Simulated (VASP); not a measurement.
# Si in VASP: single point with PBE

Aim: the single point of Si with PBE.

All numbers are computed with VASP 6.6.1; they aren't measurements. Logs are shortened: lines on timing, memory, paths and dates and some standing lists are left out, and cuts for length are marked.

## Step 1: The cell of the first run

The cell holds a slab with vacuum, 8 atoms: a = 3.868 Å, b = 5.470 Å, c = 29.669 Å, α = 90.00°, β = 90.00°, γ = 90.00°.

## Step 2: Single point, PBE

Input file INCAR:

```
ALGO = Fast
DIPOL = 0.5 0.5 0.328
EDIFF = 1E-7
ENCUT = 520
GGA = PE
IDIPOL = 3
ISIF = 2
ISMEAR = 0
LASPH = T
LCHARG = T
LDIPOL = T
LELF = T
LREAL = F
LVACPOTAV = T
LVHAR = T
LWAVE = F
NBANDS = 26
NELM = 60
PREC = Accurate
SIGMA = 0.05
```

Input file KPOINTS:

```
k-points
0
Gamma
  7 5 1
```

Input file POSCAR:

```
Si
1.0
    3.8677060746      0.0000000000      0.0000000000
    0.0000000000      5.4697623860      0.0000000000
    0.0000000000      0.0000000000     29.6694192284
Si
8
Direct
    0.5000000000      0.2669198400      0.2492991303
    0.0000000000      1.0783952712      0.2205529914
    0.0000000000      0.8543447352      0.2895129878
    0.5000000000      0.6061751646      0.2978471908
    0.5000000000      0.3459595528      0.3628173748
    0.0000000000      1.0960065013      0.3559886873
    0.0000000000      0.8503911504      0.4193274911
    0.5000000000      0.6217283026      0.4272255233
```

Potentials or basis: VASP PAW PBE potentials, release 64 (Si).

Run with:

```console
cat potpaw_PBE.64/Si/POTCAR > POTCAR
mpirun -np 1 vasp_std > vasp.out
```

OUTCAR:

```text
EDIFF = 1E-7
   ENCUT = 520
   GGA = PE
   ISIF = 2
   ISMEAR = 0
   LASPH = T
   LREAL = F
   NELM = 60
   PREC = Accurate

 ion  position               nearest neighbor table
   1  0.500  0.267  0.249-   4 2.35   2 2.35   2 2.35
   2  0.000  0.078  0.221-   1 2.35   1 2.35   3 2.38
   3  0.000  0.854  0.290-   6 2.37   4 2.38   4 2.38   2 2.38
   4  0.500  0.606  0.298-   1 2.35   3 2.38   3 2.38   5 2.40
   5  0.500  0.346  0.363-   6 2.38   6 2.38   4 2.40   8 2.43
   6  0.000  0.096  0.356-   7 2.31   3 2.37   5 2.38   5 2.38
   7  0.000  0.850  0.419-   6 2.31   8 2.31   8 2.31
   8  0.500  0.622  0.427-   7 2.31   7 2.31   5 2.43

  LATTYP: Found a simple orthorhombic cell.
 ALAT       =     3.8677060746
 B/A-ratio  =     1.4142135624
 C/A-ratio  =     7.6710635855

  Lattice vectors:

 A1 = (   3.8677060746,   0.0000000000,   0.0000000000)
 A2 = (   0.0000000000,   5.4697623860,   0.0000000000)
 A3 = (   0.0000000000,   0.0000000000,  29.6694192284)

Analysis of symmetry for initial positions (statically):
=====================================================================
 Subroutine PRICEL returns:
 Original cell was already a primitive cell.

 Routine SETGRP: Setting up the symmetry group for a
 simple orthorhombic supercell.

 Subroutine GETGRP returns: Found  2 space group operations
 (whereof  2 operations were pure point group operations)
 out of a pool of  8 trial point group operations.

The static configuration has the point symmetry C_1h.

Analysis of symmetry for dynamics (positions and initial velocities):
=====================================================================
 Subroutine PRICEL returns:
 Original cell was already a primitive cell.

 Routine SETGRP: Setting up the symmetry group for a
 simple orthorhombic supercell.

 Subroutine GETGRP returns: Found  2 space group operations
 (whereof  2 operations were pure point group operations)
 out of a pool of  8 trial point group operations.

The dynamic configuration has the point symmetry C_1h.

 Subroutine INISYM returns: Found  2 space group operations
 (whereof  2 operations are pure point group operations),
 and found     1 'primitive' translations

[... 101 lines left out ...]
   POTIM  = 0.5000    time-step for ionic-motion
   TEBEG  =    0.0;   TEEND  =   0.0 temperature during run
   PSTRESS=    0.0 pullay stress
   NELECT =      32.0000    total number of electrons
   NUPDOWN=      -1.0000    fix difference up-down
   EMIN   =  10.00;   EMAX   =-10.00  energy-range for DOS
   EFERMI =   0.00;   METHOD = LEGACY
   ISMEAR =     0;   SIGMA  =   0.05  broadening in eV -4-tet -1-fermi 0-gaus
   EFERMI_NEDOS =   21; number of points for ismear=-14 and -15
   IALGO  =     68    algorithm
   IMIX   =      4    mixing-type and parameters
     AMIX     =   0.40;   BMIX     =  1.00
     AMIX_MAG =   1.60;   BMIX_MAG =  1.00
  volume/ion in A,a.u.               =      78.46       529.47
  Fermi-wavevector in a.u.,A,eV,Ry     =   0.607036  1.147132  5.013649  0.368493
  Thomas-Fermi vector in A             =   1.661350
   LORBIT       =      0    0 simple, 1 ext, 2 COOP (PROOUT), +10 PAW based schemes
   GGA     = PE    functional components
   LHFCALC =     F    Hartree Fock is set to
   AEXX    =    0.0000 exact exchange contribution
   IVDW    =     0    specifies the selected vdW correction
   LEPSILON=     F    determine dielectric tensor
   LRPA    =     F    only Hartree local field effects (RPA)
 non-spin polarized calculation
 RMM-DIIS sequential band-by-band and
 Gauss-broadening in eV      SIGMA  =   0.05
  energy-cutoff  :      520.00
  volume of cell :      627.67
 maximum number of plane-waves:     16949
 NGX is ok and might be reduce to    30

 dipolmoment           0.000000      0.000000      0.059034 electrons x Angstroem

 number of electron      31.9999999 magnetization

 dipolmoment           0.000000      0.000000     -0.008523 electrons x Angstroem

 Free energy of the ion-electron system (eV)
  ---------------------------------------------------
  ext. energy  EPLUGINS =         0.00000000
  ---------------------------------------------------
  free energy    TOTEN  =       -39.08081448 eV

  energy without entropy =      -39.07301116  energy(sigma->0) =      -39.07691282

 E-fermi :  -2.1509     XC(G=0):  -2.9886

 val. band max:       -2.1705612797   @ k =   0.0000   0.0000   0.0000
 cond. band min:      -2.0980848646   @ k =   0.1429   0.4000   0.0000
 fundamental gap:      0.0724764151
 Fermi energy:        -2.1508670797

 k-point     1 :       0.0000    0.0000    0.0000
  band No.  band energies     occupation
      1     -13.7142      2.00000
      2     -12.5157      2.00000
      3     -10.9561      2.00000
      4     -10.0484      2.00000
      5      -9.4651      2.00000
      6      -7.8737      2.00000
[... 337 lines left out ...]
     25       2.0878      0.00000
     26       2.4878      0.00000

------------------------ aborting loop because EDIFF is reached ----------------------------------------

 vacuum level on the upper side and lower side of the slab       (xc-potential included)        -0.122        -0.046

  FORCE on cell =-STRESS in cart. coord.  units (eV):
  Direction    XX          YY          ZZ          XY          YZ          ZX
  --------------------------------------------------------------------------------------
  -------------------------------------------------------------------------------------
  Total       -1.7219159     -0.6203209     -0.9543005      0.0000000     -1.0952065      0.0000000
  in kB       -4.3953306     -1.5834197     -2.4359298      0.0000000     -2.7956039      0.0000000
  external PRESSURE =      -2.8048934 kB  Pullay stress =       0.0000000 kB

 VOLUME and BASIS-vectors are now :
 -----------------------------------------------------------------------------
  energy-cutoff  :      520.00
  volume of cell :      627.67
      direct lattice vectors                 reciprocal lattice vectors
     3.867706075  0.000000000  0.000000000     0.258551188  0.000000000  0.000000000
     0.000000000  5.469762386  0.000000000     0.000000000  0.182823298  0.000000000
     0.000000000  0.000000000 29.669419228     0.000000000  0.000000000  0.033704738

 POSITION                                       TOTAL-FORCE (eV/Angst)
 -----------------------------------------------------------------------------------
      1.93385      1.45999      7.39656         0.000000      0.198516      0.024808
      0.00000      0.42880      6.54368         0.000000     -0.059774      0.130879
      0.00000      4.67306      8.58968         0.000000     -0.265202     -0.149197
      1.93385      3.31563      8.83695         0.000000     -0.086803     -0.085026
      1.93385      1.89232     10.76458         0.000000      0.310908     -0.048081
      0.00000      0.52513     10.56198         0.000000      0.643425      0.511814
      0.00000      4.65144     12.44120         0.000000     -0.528468     -0.205501
      1.93385      3.40071     12.67553         0.000000     -0.212602     -0.179696
 -----------------------------------------------------------------------------------
    total drift:                               -0.000000     -0.000008      0.000106

  FREE ENERGIE OF THE ION-ELECTRON SYSTEM (eV)
  ---------------------------------------------------
  free  energy   TOTEN  =       -39.0808144822 eV

  energy  without entropy=      -39.0730111559  energy(sigma->0) =      -39.07691282

 vacuum level on the upper side and lower side of the slab         2.697         2.770
```

It took 4.6 min on 1 thread of Oxide Virtual Turin-like, shared host; peak memory 0.58 GiB.

What came out:

```
Free energy                     : -39.0808 eV
Largest force                   : 0.822 eV/Å
Band gap on the k mesh          : zero (bands 16 and 17 overlap by 0.37 eV)
Work function of the upper face : 4.85 eV
Work function of the lower face : 4.92 eV
```

Forces in eV/Å, atoms in the order of the input:
```
Si   0.000  0.199  0.025
Si   0.000 -0.060  0.131
Si   0.000 -0.265 -0.149
Si   0.000 -0.087 -0.085
Si   0.000  0.311 -0.048
Si   0.000  0.643  0.512
Si   0.000 -0.528 -0.206
Si   0.000 -0.213 -0.180
```

The gap in the log of VASP goes by the Fermi energy; the results here count the filled bands.